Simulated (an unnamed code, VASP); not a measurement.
# Al3InN4: VASP beside the unnamed code

```xyz
8
Lattice="3.1831 0.0000 0.0000 0.0000 6.4291 0.0000 0.0000 0.0000 4.5118" Properties=species:S:1:pos:R:3 pbc="T T T"
Al    0.0000    4.8983   -0.0023
Al    1.5915    0.0000    2.2393
Al    0.0000    1.5308   -0.0023
N     1.5915    4.9804    1.0408
N     0.0000    0.0000    3.3288
N     1.5915    1.4487    1.0408
N     0.0000    3.2145    3.6490
In    1.5915    3.2145    2.2412
```

Alike in both runs: task single point; functional r2SCAN; k mesh 8 × 4 × 6; no spin polarisation.

|  | VASP | unnamed code |
| --- | --- | --- |
| version | VASP 6.6.1 | unnamed code |
| potentials or method | VASP PAW PBE potentials, release 64 (Al, N, In_d) | plane waves, PAW |
| plane-wave cutoff (eV) | 660 | 500 |
| occupations | gaussian, width 0.01 eV | fixed |
| valence electrons in the cell | 42 | 42 |

VASP gave:

```
gap on the k mesh at the Fermi level (eV) : 2.47
pressure (GPa)                            : -0.1
rms of the force components (eV/Å)        : 0.017
```

Estimate the unnamed code's values.

gap on the k mesh at the Fermi level (eV): 2.44; pressure (GPa): 0.0; rms of the force components (eV/Å): 0.001.

VASP's potentials were made for PBE, not for r2SCAN.

Run times:

|  | VASP | unnamed code |
| --- | --- | --- |
| wall time | not given | 10 s |
| run on | 1 core | 4 threads |
| processor | virtual AMD Turin | Arm Neoverse V2 |
| launch command | `mpirun -np 1 vasp_std > vasp.out` | `dft run input.yaml --threads 4 --pin off --max-ram 6451MiB --backend cpu --events-out ev --progress --plain --runs-dir out` |

Each run was timed once on a shared host, so it is rough. A time includes anything else that the run computed. The unnamed code was a development build.
